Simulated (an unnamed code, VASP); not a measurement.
**Two plane-wave programs on GeW4**

```
Ge W
1.0
    -2.86408    2.86408    2.86408
     2.86408   -2.86408    2.86408
     2.86408    2.86408   -2.86408
Ge W
1 4
Direct
  0.00000 0.00000 0.00000
  0.50000 0.50000 0.50000
  0.50000 0.00000 0.00000
  0.00000 0.00000 0.50000
  0.00000 0.50000 0.00000
```

Change from the starting cell: species swapped into the GeF4 type (I-43m, No. 217).

Alike in both runs: functional PBE; k mesh 10 × 10 × 10; occupations gaussian, width 0.1 eV; no spin polarisation.

The unnamed code relaxed the structure, and its values are those at the end. VASP's run is a single point on that final structure, the one shown.

|  | VASP | unnamed code |
| --- | --- | --- |
| version | VASP 6.6.1 | unnamed code |
| potentials or method | VASP PAW PBE potentials, release 64 (Ge_d, W_sv) | scalar-relativistic, plane waves, PAW |
| plane-wave cutoff (eV) | 520 | 420 |
| valence electrons in the cell | 70 | 70 |

VASP gave:

| Property | Result |
| --- | --- |
| gap on the k mesh at the Fermi level (eV) | none |
| pressure (GPa) | 0.3 |

Question: Estimate the unnamed code's values.

Answer: gap on the k mesh at the Fermi level (eV): none; pressure (GPa): 0.0.

A gap of «none» marks a metal or a gap that the smearing closes.

Spin-orbit coupling is off throughout.

Time and hardware:

- unnamed code: 47 s of wall time on 1 thread of an Arm Neoverse V1, started by `dft run input.yaml --threads 1 --pin off --max-ram 2560MiB --backend cpu --events-out ev --progress --plain --runs-dir out`.

Each run was timed once on a host shared with other jobs, which can slow it. The unnamed code's time covers its whole relaxation, of 4 steps. The unnamed code was a development build.
